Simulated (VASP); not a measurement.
ScInTeSe:

```
Sc In Te Se
1.0
     4.13524    0.00000    0.00000
    -2.06762    3.58122    0.00000
     0.00000    0.00000   15.54975
Sc In Te Se
2 2 2 2
Direct
  0.00000 0.00000 0.49825
  0.00000 0.00000 0.99825
  0.66667 0.33333 0.26062
  0.33333 0.66667 0.76062
  0.66667 0.33333 0.60818
  0.33333 0.66667 0.10818
  0.33333 0.66667 0.41095
  0.66667 0.33333 0.91095
```

| Item | Value |
| --- | --- |
| Program | VASP 6.6.1 |
| Task | relaxation of cell and atoms |
| Functional | PBE |
| Potentials or basis | VASP PAW PBE potentials, release 64 (Sc_sv, In_d, Te, Se) |
| Cutoff | 600 eV |
| k mesh | 12 × 12 × 2 |
| Occupations | gaussian, width 0.1 eV |
| Spin | no spin polarisation |

At the start: pressure 0.1 GPa; volume 28.78 Å³/atom.

**Question.** How do energy, volume and symmetry change on relaxing?

**Answer.** Over 9 steps the energy falls by 6.4 meV/atom and the volume is 28.50 Å³/atom (-1.0 %); space group P6_3mc (No. 186, to 0.1 Å) before and after.

Step by step:
```
step  energy change (eV)  largest force (eV/Å)  pressure (GPa)  volume (Å³)
   1              0.0000                0.2872            0.14       230.28
   2             -0.0292                0.1465           -0.23       231.10
   3             -0.0408                0.0788           -0.64       232.02
   4             -0.0501                0.0647            0.06       227.69
   5             -0.0502                0.0661           -0.01       228.10
   6             -0.0509                0.0280            0.00       227.97
   7             -0.0511                0.0234            0.01       227.87
   8             -0.0512                0.0103           -0.02       227.94
   9             -0.0512                0.0041           -0.04       227.98
```

Final structure:
```xyz
8
Lattice="4.0684 0.0000 0.0000 -2.0342 3.5233 0.0000 0.0000 0.0000 15.9047" Properties=species:S:1:pos:R:3 pbc="T T T"
Sc    0.0000    0.0000    7.9272
Sc    4.0684    0.0000   15.8795
In    2.0342    1.1744    4.1378
In    0.0000    2.3489   12.0901
Te    2.0342    1.1744    9.7130
Te    0.0000    2.3489    1.7607
Se    0.0000    2.3489    6.5005
Se    2.0342    1.1744   14.4528
```

The PBE cell relaxation behind this (8 atoms in its input) took 97 min of wall time on one MPI rank of Intel Xeon 6975P-C (Granite Rapids). Command: `mpirun -np 1 vasp_std > vasp.out`. The host was shared with other jobs.
